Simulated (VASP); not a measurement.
# AlNi3 (Fm-3m) in VASP: a series of runs

The runs below take AlNi3 through single point, with LDA.

All numbers are computed with VASP 6.6.1; they aren't measurements. Logs are shortened: lines on timing, memory, paths and dates and some standing lists are left out, and cuts for length are marked.

### 1 The cell of the first run

It takes space group Fm-3m (No. 225, cubic). The conventional cell has a = 5.535 Å, b = 5.535 Å, c = 5.535 Å, α = 90.00°, β = 90.00°, γ = 90.00°. Within 3.2 Å of Al (site symmetry m-3m) lie 14 Ni at 2.40 to 2.77 Å. Ni (site symmetry -43m) has 4 Al at 2.40 Å and 10 Ni at 2.40 to 2.77 Å within 3.2 Å. Within 3.2 Å of Ni (site symmetry m-3m) lie 8 Ni at 2.40 Å and 6 Al at 2.77 Å.

### 2 Single point, LDA, collinear spin (10.60 Å³/atom)

INCAR

```
SYSTEM = AlNi3
ALGO = Normal ; EDIFF = 1E-6
ENCUT = 520 ; ISIF = 2
ISMEAR = 0 ; ISPIN = 2
LASPH = .TRUE. ; LCHARG = .FALSE.
LMAXMIX = 4 ; LORBIT = 11
LREAL = .FALSE. ; LWAVE = .FALSE.
MAGMOM = 0 0.125 0.125 0.125 ; NBANDS = 28
NELM = 150 ; NUPDOWN = 0.375
PREC = Accurate ; SIGMA = 0.15
```

KPOINTS

```
k-points
0
G
  14 14 14
  0 0 0
```

POSCAR

```
AlNi3
1.0
    0.0000000000      2.7677403110      2.7677403110
    2.7677403110      0.0000000000      2.7677403110
    2.7677403110      2.7677403110      0.0000000000
Al Ni
1 3
Direct
    0.5000000000      0.5000000000      0.5000000000
    0.2500000000      0.2500000000      0.2500000000
    0.0000000000      0.0000000000      0.0000000000
    0.7500000000      0.7500000000      0.7500000000
```

Potentials or basis: VASP PAW LDA potentials, release 64 (Al, Ni).

The run is started by

```console
cat potpaw_LDA.64/Al/POTCAR potpaw_LDA.64/Ni/POTCAR > POTCAR
mpirun -np 1 vasp_std > vasp.out
```

OUTCAR:

```text
SYSTEM = AlNi3
   EDIFF = 1E-6
   ENCUT = 520
   ISIF = 2
   ISMEAR = 0
   ISPIN = 2
   LASPH = .TRUE.
   LORBIT = 11
   LREAL = .FALSE.
   NELM = 150
   NUPDOWN = 0.375
   PREC = Accurate

 ion  position               nearest neighbor table
   1  0.500  0.500  0.500-   2 2.40   2 2.40   2 2.40   4 2.40   4 2.40   4 2.40   4 2.40   2 2.40
                             3 2.77   3 2.77   3 2.77   3 2.77   3 2.77   3 2.77
   2  0.250  0.250  0.250-   3 2.40   3 2.40   3 2.40   1 2.40   1 2.40   1 2.40   3 2.40   1 2.40
                             4 2.77   4 2.77   4 2.77   4 2.77   4 2.77   4 2.77
   3  0.000  0.000  0.000-   4 2.40   4 2.40   4 2.40   2 2.40   2 2.40   2 2.40   4 2.40   2 2.40
                             1 2.77   1 2.77   1 2.77   1 2.77   1 2.77   1 2.77
   4  0.750  0.750  0.750-   1 2.40   1 2.40   1 2.40   3 2.40   3 2.40   3 2.40   3 2.40   1 2.40
                             2 2.77   2 2.77   2 2.77   2 2.77   2 2.77   2 2.77

  LATTYP: Found a face centered cubic cell.
 ALAT       =     5.5354806220

  Lattice vectors:

 A1 = (   0.0000000000,   2.7677403110,   2.7677403110)
 A2 = (   2.7677403110,   0.0000000000,   2.7677403110)
 A3 = (   2.7677403110,   2.7677403110,   0.0000000000)

Analysis of symmetry for initial positions (statically):
=====================================================================
 Subroutine PRICEL returns:
 Original cell was already a primitive cell.

 Routine SETGRP: Setting up the symmetry group for a
 face centered cubic supercell.

 Subroutine GETGRP returns: Found 48 space group operations
 (whereof 48 operations were pure point group operations)
 out of a pool of 48 trial point group operations.

The static configuration has the point symmetry O_h .

Analysis of symmetry for dynamics (positions and initial velocities):
=====================================================================
 Subroutine PRICEL returns:
 Original cell was already a primitive cell.

 Routine SETGRP: Setting up the symmetry group for a
 face centered cubic supercell.

 Subroutine GETGRP returns: Found 48 space group operations
 (whereof 48 operations were pure point group operations)
 out of a pool of 48 trial point group operations.

The dynamic configuration has the point symmetry O_h .

Analysis of structural, dynamic, and magnetic symmetry:
=====================================================================
 Subroutine PRICEL returns:
 Original cell was already a primitive cell.

 Routine SETGRP: Setting up the symmetry group for a
 face centered cubic supercell.

 Subroutine GETGRP returns: Found 48 space group operations
 (whereof 48 operations were pure point group operations)
 out of a pool of 48 trial point group operations.

The overall configuration has the point symmetry O_h .

 Subroutine INISYM returns: Found 48 space group operations
 (whereof 48 operations are pure point group operations),
 and found     1 'primitive' translations

----------------------------------------------------------------------------------------

                                     Primitive cell

  volume of cell :      42.4039

  direct lattice vectors                    reciprocal lattice vectors
     0.000000000  2.767740311  2.767740311    -0.180652787  0.180652787  0.180652787
     2.767740311  0.000000000  2.767740311     0.180652787 -0.180652787  0.180652787
     2.767740311  2.767740311  0.000000000     0.180652787  0.180652787 -0.180652787

  length of vectors
     3.914175885  3.914175885  3.914175885     0.312899805  0.312899805  0.312899805

  position of ions in fractional coordinates (direct lattice)
     0.500000000  0.500000000  0.500000000
     0.250000000  0.250000000  0.250000000
     0.000000000  0.000000000  0.000000000
     0.750000000  0.750000000  0.750000000

  ion indices of the primitive-cell ions
   primitive index   ion index
                 1           1
                 2           2
                 3           3
                 4           4

----------------------------------------------------------------------------------------

 KPOINTS: k-points

Automatic generation of k-mesh.
 Grid dimensions read from file:
 generate k-points for:   14   14   14

 Generating k-lattice:

  Cartesian coordinates                     Fractional coordinates (reciprocal lattice)
    -0.012903770  0.012903770  0.012903770     0.071428571  0.000000000  0.000000000
[... 21 lines left out ...]
  0.357143  0.000000  0.000000      8.000000
[... 16 lines left out ...]
  0.214286  0.142857  0.000000     24.000000
  0.285714  0.142857  0.000000     24.000000
 [... further k-points ...]
   k-points           NKPTS =    104   k-points in BZ     NKDIM =    104   number of bands    NBANDS=     28
   number of dos      NEDOS =    301   number of ions     NIONS =      4
   total plane-waves  NPLWV =  27000
   dimension x,y,z NGX =    30 NGY =   30 NGZ =   30
   dimension x,y,z NGXF=    60 NGYF=   60 NGZF=   60
   ions per type =               1   3
   NGX,Y,Z   is equivalent  to a cutoff of  12.74, 12.74, 12.74 a.u.
   NGXF,Y,Z  is equivalent  to a cutoff of  25.48, 25.48, 25.48 a.u.
 SYSTEM =  AlNi3
   PREC   = accura    normal or accurate (medium, high low for compatibility)
   ISTART =      0    job   : 0-new  1-cont  2-samecut
   ICHARG =      2    charge: 1-file 2-atom 10-const
   ISPIN  =      2    spin polarized calculation?
   LNONCOLLINEAR =      F non collinear calculations
   LSORBIT =      F    spin-orbit coupling
   LASPH  =      T    aspherical Exc in radial PAW
   ENCUT  =  520.0 eV  38.22 Ry    6.18 a.u.   7.28  7.28  7.28*2*pi/ulx,y,z
   NELM   =    150;   NELMIN=  2; NELMDL= -5     # of ELM steps
   EDIFF  = 0.1E-05   stopping-criterion for ELM
   LREAL  =      F    real-space projection
   EDIFFG = 0.1E-04   stopping-criterion for IOM
   NSW    =      0    number of steps for IOM
   IBRION =     -1    ionic relax: 0-MD 1-quasi-New 2-CG
   NFREE  =      0    steps in history (QN), initial steepest desc. (CG)
   ISIF   =      2    stress and relaxation
   ISYM   =      2    0-nonsym 1-usesym 2-fastsym
   POTIM  = 0.5000    time-step for ionic-motion
   TEBEG  =    0.0;   TEEND  =   0.0 temperature during run
   PSTRESS=    0.0 pullay stress
   NELECT =      33.0000    total number of electrons
   NUPDOWN=       0.3750    fix difference up-down
   EMIN   =  10.00;   EMAX   =-10.00  energy-range for DOS
   EFERMI =   0.00;   METHOD = LEGACY
   ISMEAR =     0;   SIGMA  =   0.15  broadening in eV -4-tet -1-fermi 0-gaus
   EFERMI_NEDOS =   21; number of points for ismear=-14 and -15
   IALGO  =     38    algorithm
   IMIX   =      4    mixing-type and parameters
     AMIX     =   0.40;   BMIX     =  1.00
     AMIX_MAG =   1.60;   BMIX_MAG =  1.00
  volume/ion in A,a.u.               =      10.60        71.54
  Fermi-wavevector in a.u.,A,eV,Ry     =   1.505835  2.845616 30.851754  2.267540
  Thomas-Fermi vector in A             =   2.616632
   LORBIT       =     11    0 simple, 1 ext, 2 COOP (PROOUT), +10 PAW based schemes
   GGA     = CA    functional components
   LHFCALC =     F    Hartree Fock is set to
   AEXX    =    0.0000 exact exchange contribution
   IVDW    =     0    specifies the selected vdW correction
   LEPSILON=     F    determine dielectric tensor
   LRPA    =     F    only Hartree local field effects (RPA)
 spin polarized calculation
 Gauss-broadening in eV      SIGMA  =   0.15
  energy-cutoff  :      520.00
  volume of cell :       42.40
 maximum number of plane-waves:      1163
 NGX is ok and might be reduce to    30

 number of electron      33.0000034 magnetization       0.3750001

 Free energy of the ion-electron system (eV)
  ---------------------------------------------------
  ext. energy  EPLUGINS =         0.00000000
  ---------------------------------------------------
  free energy    TOTEN  =       -25.61167081 eV

  energy without entropy =      -25.58076590  energy(sigma->0) =      -25.59621836

 E-fermi :  10.1137     XC(G=0): -13.3207

 val. band max:       10.2849054584   @ k =  -0.4286   0.4286   0.1429
 cond. band min:      10.1250387318   @ k =   0.5000   0.2143   0.0000
 fundamental gap:     -0.1598667265
 Fermi energy:        10.2897366966

 spin component 1

 k-point     1 :       0.0000    0.0000    0.0000
  band No.  band energies     occupation
      1      -0.2257      1.00000
      2       6.3398      1.00000
      3       6.3398      1.00000
      4       6.5058      1.00000
      5       6.5058      1.00000
      6       6.5058      1.00000
[... 733 lines left out ...]
     27      24.3827      0.00000
     28      24.6745      0.00000

 [... further k-points ...]

 spin component 2

 k-point     1 :       0.0000    0.0000    0.0000
  band No.  band energies     occupation
      1      -0.2058      1.00000
      2       6.4175      1.00000
      3       6.4176      1.00000
      4       6.5736      1.00000
      5       6.5736      1.00000
      6       6.5736      1.00000
[... 733 lines left out ...]
     27      24.4189      0.00000
     28      24.7084      0.00000

 [... further k-points ...]

------------------------ aborting loop because EDIFF is reached ----------------------------------------

  FORCE on cell =-STRESS in cart. coord.  units (eV):
  Direction    XX          YY          ZZ          XY          YZ          ZX
  --------------------------------------------------------------------------------------
  -------------------------------------------------------------------------------------
  Total        0.1050187      0.1050187      0.1050187      0.0000000      0.0000000      0.0000000
  in kB        3.9679970      3.9679970      3.9679970      0.0000000      0.0000000      0.0000000
  external PRESSURE =       3.9679970 kB  Pullay stress =       0.0000000 kB

 VOLUME and BASIS-vectors are now :
 -----------------------------------------------------------------------------
  energy-cutoff  :      520.00
  volume of cell :       42.40
      direct lattice vectors                 reciprocal lattice vectors
     0.000000000  2.767740311  2.767740311    -0.180652787  0.180652787  0.180652787
     2.767740311  0.000000000  2.767740311     0.180652787 -0.180652787  0.180652787
     2.767740311  2.767740311  0.000000000     0.180652787  0.180652787 -0.180652787

 POSITION                                       TOTAL-FORCE (eV/Angst)
 -----------------------------------------------------------------------------------
      2.76774      2.76774      2.76774         0.000000     -0.000000      0.000000
      1.38387      1.38387      1.38387         0.000000      0.000000      0.000000
      0.00000      0.00000      0.00000         0.000000     -0.000000      0.000000
      4.15161      4.15161      4.15161        -0.000000      0.000000     -0.000000
 -----------------------------------------------------------------------------------
    total drift:                                0.000000     -0.000000      0.000000

  FREE ENERGIE OF THE ION-ELECTRON SYSTEM (eV)
  ---------------------------------------------------
  free  energy   TOTEN  =       -25.6116708112 eV

  energy  without entropy=      -25.5807658997  energy(sigma->0) =      -25.59621836

 total charge

# of ion       s       p       d       tot
------------------------------------------
    1        0.415   0.436   0.000   0.851
    2        0.504   0.562   8.479   9.545
    3        0.510   0.543   8.437   9.490
    4        0.504   0.562   8.479   9.545
--------------------------------------------------
tot          1.933   2.103  25.396  29.431

 magnetization (x)

# of ion       s       p       d       tot
------------------------------------------
    1       -0.000   0.003   0.000   0.003
    2        0.003   0.003   0.097   0.103
    3        0.002   0.003   0.150   0.155
    4        0.003   0.003   0.097   0.103
--------------------------------------------------
tot          0.007   0.013   0.343   0.363
```

Run time: 4.4 min. Hardware: 1 thread of Intel Xeon Platinum 8559C (Emerald Rapids), shared host; peak memory 0.29 GiB.

Results:

| Item | Value |
| --- | --- |
| Free energy | -25.6117 eV |
| Pressure | 0.4 GPa |
| Net moment | 0.38 μB per cell |
| Site moments | Al +0.00; Ni +0.10, +0.15 (each value once) μB |
| Valence electrons inside the program's atomic spheres | Al 0.85; Ni 9.54, 9.49 (each value once) |

Caveat: the total moment is fixed, so each spin has its own Fermi level and the state may be an excited one.

### 3 Single point, LDA, collinear spin, ferromagnetic start (10.60 Å³/atom)

INCAR

```
SYSTEM = AlNi3
ALGO = Normal
EDIFF = 1E-7
ENCUT = 520
ISIF = 2
ISMEAR = 0
ISPIN = 2
LASPH = .TRUE.
LCHARG = .TRUE.
LELF = .TRUE.
LMAXMIX = 4
LORBIT = 11
LREAL = .FALSE.
LVHAR = .TRUE.
LWAVE = .FALSE.
MAGMOM = 0 0.875 0.875 0.875
NBANDS = 28
NELM = 150
NUPDOWN = 2.625
PREC = Accurate
SIGMA = 0.15
```

KPOINTS is that of step 2.

POSCAR is that of step 2.

Potentials or basis: VASP PAW LDA potentials, release 64 (Al, Ni).

The run is started by

```console
cat potpaw_LDA.64/Al/POTCAR potpaw_LDA.64/Ni/POTCAR > POTCAR
mpirun -np 1 vasp_std > vasp.out
```

Run time: 4.7 min. Hardware: 1 thread of Intel Xeon Platinum 8559C (Emerald Rapids), shared host; peak memory 0.28 GiB.

Results (log left out):

| Property | Result |
| --- | --- |
| Free energy | -24.7194 eV |
| Pressure | 6.1 GPa |
| Net moment | 2.63 μB per cell |
| Site moments | Al +0.04; Ni +0.76, +0.90 (each value once) μB |
| Valence electrons inside the program's atomic spheres | Al 0.86; Ni 9.53, 9.45 (each value once) |

Caveat: the cell stands under pressure; the total moment is fixed, so each spin has its own Fermi level and the state may be an excited one.
